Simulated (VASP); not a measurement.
# PbF2 in VASP: further runs

Runs on PbF2. Level: PBE+D3(BJ). Tasks: single point.

Everything below comes from runs of VASP 6.6.1. Logs are shortened: lines on timing, memory, paths and dates and some standing lists are left out, and cuts for length are marked.

### Step 1. The cell of the first run

The cell holds a slab with vacuum, 3 atoms: a = 2.609 Å, b = 2.609 Å, c = 22.449 Å, α = 90.00°, β = 90.00°, γ = 120.00°.

### Step 2. Single point, PBE+D3(BJ)

File INCAR:

```
SYSTEM = PbF2
ALGO = Normal ; DIPOL = 0.5 0.5 0.500
EDIFF = 1E-6 ; ENCUT = 520
GGA = PE ; GGA_COMPAT = .FALSE.
IDIPOL = 3 ; ISIF = 2
ISMEAR = 0 ; IVDW = 12
LASPH = .TRUE. ; LCHARG = .FALSE.
LDIPOL = .TRUE. ; LREAL = .FALSE.
LWAVE = .FALSE. ; NBANDS = 21
NELM = 120 ; NELMDL = -8
PREC = Accurate ; SIGMA = 0.05
```

File KPOINTS:

```
k-points
0
G
  15 15 1
  0 0 0
```

File POSCAR:

```
PbF2
1.0
    2.6091137600      0.0000000000      0.0000000000
   -1.3045568800      2.2595588000      0.0000000000
    0.0000000000      0.0000000000     22.4494930145
Pb F
1 2
Direct
    0.0000000000      0.0000000000      0.5000000000
    0.3333333300      0.6666666700      0.5545556421
    0.3333333300      0.6666666700      0.4454443579
```

Potentials or basis: VASP PAW PBE potentials, release 64 (Pb_d, F).

Command:

```
> cat potpaw_PBE.64/Pb_d/POTCAR potpaw_PBE.64/F/POTCAR > POTCAR
> mpirun -np 1 vasp_std > vasp.out
```

OUTCAR:

```text
SYSTEM = PbF2
   EDIFF = 1E-6
   ENCUT = 520
   GGA = PE
   ISIF = 2
   ISMEAR = 0
   IVDW = 12
   LASPH = .TRUE.
   LREAL = .FALSE.
   NELM = 120
   NELMDL = -8
   PREC = Accurate
 IVDW          = 12

 ion  position               nearest neighbor table
   1  0.000  0.000  0.500-   2 1.94   3 1.94   2 1.94   3 1.94   2 1.94   3 1.94
   2  0.333  0.667  0.555-   1 1.94   1 1.94   1 1.94
   3  0.333  0.667  0.445-   1 1.94   1 1.94   1 1.94

  LATTYP: Found a hexagonal cell.
 ALAT       =     2.6091137600
 C/A-ratio  =     8.6042599440

  Lattice vectors:

 A1 = (   2.6091137600,   0.0000000000,   0.0000000000)
 A2 = (  -1.3045568800,   2.2595588000,   0.0000000000)
 A3 = (   0.0000000000,   0.0000000000,  22.4494930145)

Analysis of symmetry for initial positions (statically):
=====================================================================
 Subroutine PRICEL returns:
 Original cell was already a primitive cell.

 Routine SETGRP: Setting up the symmetry group for a
 hexagonal supercell.

 Subroutine GETGRP returns: Found 12 space group operations
 (whereof 12 operations were pure point group operations)
 out of a pool of 24 trial point group operations.

The static configuration has the point symmetry D_3h.

Analysis of symmetry for dynamics (positions and initial velocities):
=====================================================================
 Subroutine PRICEL returns:
 Original cell was already a primitive cell.

 Routine SETGRP: Setting up the symmetry group for a
 hexagonal supercell.

 Subroutine GETGRP returns: Found 12 space group operations
 (whereof 12 operations were pure point group operations)
 out of a pool of 24 trial point group operations.

The dynamic configuration has the point symmetry D_3h.

 Subroutine INISYM returns: Found 12 space group operations
 (whereof 12 operations are pure point group operations),
 and found     1 'primitive' translations

----------------------------------------------------------------------------------------

                                     Primitive cell

  volume of cell :     132.3498

  direct lattice vectors                    reciprocal lattice vectors
     2.609113760  0.000000000  0.000000000     0.383271905  0.221282137  0.000000000
    -1.304556880  2.259558800  0.000000000     0.000000000  0.442564274  0.000000000
     0.000000000  0.000000000 22.449493014     0.000000000  0.000000000  0.044544436

  length of vectors
     2.609113760  2.609113762 22.449493014     0.442564274  0.442564274  0.044544436

  position of ions in fractional coordinates (direct lattice)
     0.000000000  0.000000000  0.500000000
     0.333333330  0.666666670  0.554555642
     0.333333330  0.666666670  0.445444358

  ion indices of the primitive-cell ions
   primitive index   ion index
                 1           1
                 2           2
                 3           3

----------------------------------------------------------------------------------------

 KPOINTS: k-points

Automatic generation of k-mesh.
 Grid dimensions read from file:
 generate k-points for:   15   15    1

 Generating k-lattice:

  Cartesian coordinates                     Fractional coordinates (reciprocal lattice)
     0.025551460  0.014752142  0.000000000     0.066666667 -0.000000000  0.000000000
     0.000000000  0.029504285  0.000000000     0.000000000  0.066666667  0.000000000
     0.000000000  0.000000000  0.044544436     0.000000000  0.000000000  1.000000000

  Length of vectors
     0.029504285  0.029504285  0.044544436

  Shift w.r.t. Gamma in fractional coordinates (k-lattice)
     0.000000000  0.000000000  0.000000000

 Subroutine IBZKPT returns following result:
 ===========================================

 Found     27 irreducible k-points:

 Following reciprocal coordinates:
            Coordinates               Weight
  0.000000  0.000000  0.000000      1.000000
  0.066667  0.000000  0.000000      6.000000
  0.133333 -0.000000  0.000000      6.000000
  0.200000  0.000000  0.000000      6.000000
  0.266667 -0.000000  0.000000      6.000000
  0.333333 -0.000000  0.000000      6.000000
[... 16 lines left out ...]
  0.333333  0.200000  0.000000     12.000000
  0.400000  0.200000  0.000000      6.000000
 [... further k-points ...]
   k-points           NKPTS =     27   k-points in BZ     NKDIM =     27   number of bands    NBANDS=     21
   number of dos      NEDOS =    301   number of ions     NIONS =      3
   total plane-waves  NPLWV =  67200
   dimension x,y,z NGX =    20 NGY =   20 NGZ =  168
   dimension x,y,z NGXF=    40 NGYF=   40 NGZF=  336
   ions per type =               1   2
   NGX,Y,Z   is equivalent  to a cutoff of  12.74, 12.74, 12.44 a.u.
   NGXF,Y,Z  is equivalent  to a cutoff of  25.49, 25.49, 24.88 a.u.
 SYSTEM =  PbF2
   PREC   = accura    normal or accurate (medium, high low for compatibility)
   ISTART =      0    job   : 0-new  1-cont  2-samecut
   ICHARG =      2    charge: 1-file 2-atom 10-const
   ISPIN  =      1    spin polarized calculation?
   LNONCOLLINEAR =      F non collinear calculations
   LSORBIT =      F    spin-orbit coupling
   LASPH  =      T    aspherical Exc in radial PAW
   ENCUT  =  520.0 eV  38.22 Ry    6.18 a.u.   4.85  4.85 41.74*2*pi/ulx,y,z
   NELM   =    120;   NELMIN=  2; NELMDL= -8     # of ELM steps
   EDIFF  = 0.1E-05   stopping-criterion for ELM
   LREAL  =      F    real-space projection
   EDIFFG = 0.1E-04   stopping-criterion for IOM
   NSW    =      0    number of steps for IOM
   IBRION =     -1    ionic relax: 0-MD 1-quasi-New 2-CG
   NFREE  =      0    steps in history (QN), initial steepest desc. (CG)
   ISIF   =      2    stress and relaxation
   ISYM   =      2    0-nonsym 1-usesym 2-fastsym
   POTIM  = 0.5000    time-step for ionic-motion
   TEBEG  =    0.0;   TEEND  =   0.0 temperature during run
   PSTRESS=    0.0 pullay stress
   NELECT =      28.0000    total number of electrons
   NUPDOWN=      -1.0000    fix difference up-down
   EMIN   =  10.00;   EMAX   =-10.00  energy-range for DOS
   EFERMI =   0.00;   METHOD = LEGACY
   ISMEAR =     0;   SIGMA  =   0.05  broadening in eV -4-tet -1-fermi 0-gaus
   EFERMI_NEDOS =   21; number of points for ismear=-14 and -15
   IALGO  =     38    algorithm
   IMIX   =      4    mixing-type and parameters
     AMIX     =   0.40;   BMIX     =  1.00
     AMIX_MAG =   1.60;   BMIX_MAG =  1.00
  volume/ion in A,a.u.               =      44.12       297.71
  Fermi-wavevector in a.u.,A,eV,Ry     =   0.975483  1.843396 12.946860  0.951567
  Thomas-Fermi vector in A             =   2.106026
   LORBIT       =      0    0 simple, 1 ext, 2 COOP (PROOUT), +10 PAW based schemes
   GGA     = PE    functional components
   LHFCALC =     F    Hartree Fock is set to
   AEXX    =    0.0000 exact exchange contribution
   IVDW    =    12    specifies the selected vdW correction
   LEPSILON=     F    determine dielectric tensor
   LRPA    =     F    only Hartree local field effects (RPA)
 non-spin polarized calculation
 Gauss-broadening in eV      SIGMA  =   0.05
  energy-cutoff  :      520.00
  volume of cell :      132.35
 maximum number of plane-waves:      3609
 NGX is ok and might be reduce to    20
   NGX =  9   NGY =  9   NGZ = 83

 number of electron      28.0000018 magnetization

 dipolmoment           0.000000      0.000000      0.000000 electrons x Angstroem

 Free energy of the ion-electron system (eV)
  ---------------------------------------------------
  ext. energy  EPLUGINS =         0.00000000
  ---------------------------------------------------
  free energy    TOTEN  =         0.69023465 eV

  energy without entropy =        0.69092040  energy(sigma->0) =        0.69057752

 E-fermi :   1.6778     XC(G=0):  -3.1365

 val. band max:        1.1710392575   @ k =   0.3333   0.2667   0.0000
 cond. band min:       1.6930648297   @ k =   0.4667   0.0667   0.0000
 fundamental gap:      0.5220255722
 Fermi energy:         1.6778345160

 k-point     1 :       0.0000    0.0000    0.0000
  band No.  band energies     occupation
      1     -30.3292      2.00000
      2     -28.6279      2.00000
      3     -20.7405      2.00000
      4     -19.9909      2.00000
      5     -19.9909      2.00000
      6     -18.3482      2.00000
[... 13 lines left out ...]
     20       5.1604      0.00000
     21       6.5542      0.00000

 k-point     2 :       0.0667    0.0000    0.0000
  band No.  band energies     occupation
      1     -30.2703      2.00000
      2     -28.6348      2.00000
      3     -20.6509      2.00000
      4     -20.0249      2.00000
      5     -19.8951      2.00000
      6     -18.3829      2.00000
[... 13 lines left out ...]
     20       5.2860      0.00000
     21       6.6896      0.00000

 k-point     3 :       0.1333   -0.0000    0.0000
  band No.  band energies     occupation
      1     -30.1047      2.00000
      2     -28.6545      2.00000
      3     -20.4666      2.00000
      4     -20.0313      2.00000
      5     -19.6167      2.00000
      6     -18.4796      2.00000
[... 13 lines left out ...]
     20       5.6596      0.00000
     21       7.0959      0.00000

 k-point     4 :       0.2000    0.0000    0.0000
  band No.  band energies     occupation
      1     -29.8637      2.00000
      2     -28.6834      2.00000
      3     -20.4792      2.00000
      4     -19.7023      2.00000
      5     -19.1841      2.00000
      6     -18.6181      2.00000
[... 13 lines left out ...]
     20       6.2887      0.00000
     21       7.7671      0.00000

 k-point     5 :       0.2667   -0.0000    0.0000
  band No.  band energies     occupation
      1     -29.5930      2.00000
      2     -28.7162      2.00000
      3     -20.5790      2.00000
      4     -19.1675      2.00000
      5     -18.7720      2.00000
      6     -18.6480      2.00000
[... 13 lines left out ...]
     20       7.3329      0.00000
     21       7.7804      0.00000

 k-point     6 :       0.3333   -0.0000    0.0000
  band No.  band energies     occupation
      1     -29.3420      2.00000
      2     -28.7469      2.00000
      3     -20.6279      2.00000
      4     -18.9144      2.00000
      5     -18.6619      2.00000
      6     -18.3173      2.00000
[... 13 lines left out ...]
     20       8.3650      0.00000
     21       8.4420      0.00000

 k-point     7 :       0.4000    0.0000    0.0000
  band No.  band energies     occupation
      1     -29.1528      2.00000
      2     -28.7705      2.00000
      3     -20.6117      2.00000
      4     -19.0226      2.00000
      5     -18.3436      2.00000
      6     -18.3047      2.00000
[... 13 lines left out ...]
     20       9.4067      0.00000
     21       9.6755      0.00000
[... 291 lines left out ...]
      1     -28.9928      2.00000
      2     -28.7693      2.00000
      3     -20.2038      2.00000
      4     -19.6165      2.00000
      5     -18.3315      2.00000
      6     -17.7781      2.00000
[... 13 lines left out ...]
     20      10.3896      0.00000
     21      10.7370      0.00000

 k-point    21 :       0.2000    0.2000    0.0000
  band No.  band energies     occupation
      1     -29.2736      2.00000
      2     -28.7394      2.00000
      3     -20.0802      2.00000
      4     -19.3904      2.00000
      5     -19.3513      2.00000
      6     -17.8737      2.00000
[... 13 lines left out ...]
     20       8.4107      0.00000
     21       8.8130      0.00000

 k-point    22 :       0.2667    0.2000    0.0000
  band No.  band energies     occupation
      1     -29.0905      2.00000
      2     -28.7505      2.00000
      3     -19.9305      2.00000
      4     -19.6690      2.00000
      5     -18.9812      2.00000
      6     -17.6779      2.00000
[... 13 lines left out ...]
     20       9.3033      0.00000
     21       9.8791      0.00000

 k-point    23 :       0.3333    0.2000    0.0000
  band No.  band energies     occupation
      1     -28.9692      2.00000
      2     -28.7561      2.00000
      3     -19.8591      2.00000
      4     -19.8217      2.00000
      5     -18.5831      2.00000
      6     -17.6986      2.00000
[... 13 lines left out ...]
     20      10.1366      0.00000
     21      10.6093      0.00000

 k-point    24 :       0.4000    0.2000    0.0000
  band No.  band energies     occupation
      1     -28.9270      2.00000
      2     -28.7577      2.00000
      3     -19.9265      2.00000
      4     -19.7770      2.00000
      5     -18.3847      2.00000
      6     -17.7773      2.00000
[... 13 lines left out ...]
     20      11.1610      0.00000
     21      11.5325      0.00000

 [... further k-points ...]

------------------------ aborting loop because EDIFF is reached ----------------------------------------

 vacuum level on the upper side and lower side of the slab       (xc-potential included)        -0.038        -0.038

 Edisp (eV)   -0.52556

 E8    (eV) :    -0.2371

  FORCE on cell =-STRESS in cart. coord.  units (eV):
  Direction    XX          YY          ZZ          XY          YZ          ZX
  --------------------------------------------------------------------------------------
  -------------------------------------------------------------------------------------
  Total      47.37686    47.37686    41.51385     0.00000     0.00000    -0.00000
  in kB     573.52676   573.52676   502.55126     0.00000     0.00000    -0.00000
  external pressure =      549.87 kB  Pullay stress =        0.00 kB

 VOLUME and BASIS-vectors are now :
 -----------------------------------------------------------------------------
  energy-cutoff  :      520.00
  volume of cell :      132.35
      direct lattice vectors                 reciprocal lattice vectors
     2.609113760  0.000000000  0.000000000     0.383271905  0.221282137  0.000000000
    -1.304556880  2.259558800  0.000000000     0.000000000  0.442564274  0.000000000
     0.000000000  0.000000000 22.449493014     0.000000000  0.000000000  0.044544436

 POSITION                                       TOTAL-FORCE (eV/Angst)
 -----------------------------------------------------------------------------------
      0.00000      0.00000     11.22475         0.000000      0.000000      0.000000
     -0.00000      1.50637     12.44949        -0.000000      0.000000     17.005761
     -0.00000      1.50637     10.00000        -0.000000     -0.000000    -17.005761
 -----------------------------------------------------------------------------------
    total drift:                                0.000046     -0.000026     -0.000000

  FREE ENERGIE OF THE ION-ELECTRON SYSTEM (eV)
  ---------------------------------------------------
  free  energy   TOTEN  =         0.1646710264 eV

  energy  without entropy=        0.1653567737  energy(sigma->0) =        0.16501390

 vacuum level on the upper side and lower side of the slab         3.404         3.404
```

It took 2.1 min on 1 thread of Intel Xeon (Emerald Rapids), shared host; peak memory 0.27 GiB.

Results:

```yaml
Free_energy: 0.1647 eV
Largest_force: 17.006 eV/Å
Band_gap_on_the_k_mesh: zero (bands 14 and 15 overlap by 0.17 eV)
Dispersion_energy_per_atom: -0.175 eV
```

Forces on the atoms (eV/Å):
```
Pb    0.000   0.000   0.000
F     0.000   0.000  17.006
F     0.000   0.000 -17.006
```

Levels at points of the mesh, in eV from the Fermi level:
```
           k point  band 11  band 12  band 13  band 14  band 15  band 16  band 17  band 18
(0.00, 0.00, 0.00)    -9.05    -8.91    -8.91    -6.46     0.80     1.41     2.01     2.17
```

Caveat: spin-orbit coupling is left out, which moves the levels of the heavy elements.

### Step 3. Single point, PBE+D3(BJ)

This run uses another cell than the first one.

File INCAR:

```
  ALGO = Normal
  DIPOL = 0.5 0.5 0.500
  EDIFF = 1E-6
  ENCUT = 520
  GGA = PE
  GGA_COMPAT = False
  IDIPOL = 3
  ISIF = 2
  ISMEAR = 0
  IVDW = 12
  LASPH = True
  LCHARG = True
  LDIPOL = True
  LELF = True
  LREAL = False
  LVACPOTAV = True
  LVHAR = True
  LWAVE = False
  NBANDS = 21
  NELM = 120
  NELMDL = -8
  PREC = Accurate
  SIGMA = 0.05
```

File KPOINTS:

```
k-points
0
Gamma
  15 15 1
```

File POSCAR:

```
PbF2
1.0
    3.7284507189      0.0000000000      0.0000000000
   -1.8642253595      3.2289330393      0.0000000000
    0.0000000000      0.0000000000     22.4494930145
Pb F
1 2
Direct
    0.0000000000      0.0000000000      0.5000002771
    0.3333333333      0.6666666667      0.5572021589
    0.3333333333      0.6666666667      0.4427975639
```

Potentials or basis: VASP PAW PBE potentials, release 64 (Pb_d, F).

Command:

```
> cat potpaw_PBE.64/Pb_d/POTCAR potpaw_PBE.64/F/POTCAR > POTCAR
> mpirun -np 1 vasp_std > vasp.out
```

Wall time 3 min (1 thread of Intel Xeon (Emerald Rapids), shared host); peak memory 0.45 GiB.

The run converged. Its results:

```yaml
Free_energy: -13.7293 eV
Largest_force: 0.007 eV/Å
Band_gap_on_the_k_mesh: 3.58 eV (least direct gap 3.88 eV)
Dispersion_energy_per_atom: -0.081 eV
```

Forces on the atoms (eV/Å):
```
Pb   0.000  0.000  0.000
F    0.000  0.000  0.007
F    0.000  0.000 -0.007
```

Levels at points of the mesh, in eV from the valence-band top:
| k point | band 11 | band 12 | band 13 | band 14 | band 15 | band 16 | band 17 | band 18 |
| --- | --- | --- | --- | --- | --- | --- | --- | --- |
| (0.00, 0.00, 0.00) | -1.80 | -1.80 | -1.43 | -1.23 | 3.77 | 7.53 | 7.98 | 8.07 |

Caveat: spin-orbit coupling is left out, which moves the levels of the heavy elements.

The gap in the log of VASP goes by the Fermi energy; the results here count the filled bands.